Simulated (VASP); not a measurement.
The system is LaHfO.

```
La Hf O
1.0
     4.31370    0.00000    0.00000
    -2.15685    3.73577    0.00000
     0.00000    0.00000    4.34942
La Hf O
1 1 1
Direct
  0.66667 0.33333 0.70407
  0.33333 0.66667 0.95129
  0.66667 0.33333 0.26348
```

The cell was built from a structure type or drawn by symmetry, and may not be a known phase.

* Program: VASP 6.6.1
* Task: relaxation of cell and atoms
* Functional: PBE
* Potentials or basis: VASP PAW PBE potentials, release 64 (La, Hf_pv, O)
* Cutoff: 600 eV
* k mesh: 5 × 5 × 5
* Occupations: gaussian, width 0.2 eV
* Spin: no spin polarisation

At the start: pressure 12.2 GPa; volume 23.36 Å³/atom.

Q: How do energy, volume and symmetry change on relaxing?

A: Over 19 steps the energy falls by 2070.0 meV/atom and the volume is 21.50 Å³/atom (-8.0 %); space group P3m1 (No. 156, to 0.1 Å) before, P-6m2 (No. 187, to 0.1 Å).

Step by step:
```csv
step,energy change (eV),largest force (eV/Å),pressure (GPa),volume (Å³)
1,0.0000,4.9738,12.22,70.09
2,-1.1632,3.3056,-6.16,89.26
3,-1.2015,3.4322,-4.23,83.84
4,-2.2577,3.2638,-4.53,81.32
5,-4.2424,1.9356,-3.91,74.06
6,-4.7069,1.9439,-3.79,70.04
7,-4.7675,2.4560,-2.96,68.33
8,-5.3315,2.2330,-3.14,66.39
9,-6.0081,1.4383,2.49,62.19
10,-6.0337,1.0464,7.54,60.28
11,-6.0466,1.1621,5.95,60.83
12,-6.1791,0.6238,0.17,64.49
13,-6.1870,0.4669,-1.31,65.60
14,-6.2025,0.2270,-0.50,65.07
15,-6.2067,0.1046,0.16,64.61
16,-6.2087,0.1035,-0.04,64.70
17,-6.2092,0.1023,-0.23,64.76
18,-6.2092,0.1020,-0.27,64.77
19,-6.2100,0.0725,0.07,64.51
```

Final structure:
```
La Hf O
1.0
     3.62020    0.00000    0.00000
    -1.81010    3.13519    0.00000
     0.00000    0.00000    5.68381
La Hf O
1 1 1
Direct
  0.66667 0.33333 0.64191
  0.33333 0.66667 0.13898
  0.66667 0.33333 0.13795
```

Caveat: a cell axis changed by over 15 % at a fixed basis, so the end point is rough; an odd number of electrons without spin polarisation forces a metal; a magnetic or distorted state may lie lower; the relaxation stopped at a loose force limit of 0.08 eV/Å, so its end isn't a converged minimum.

The PBE cell relaxation behind this (3 atoms in its input) took 4.2 min (wall time) on one MPI rank of Intel Xeon 6975P-C (Granite Rapids). Command: `mpirun -np 1 vasp_std > vasp.out`. The host was shared with other jobs.
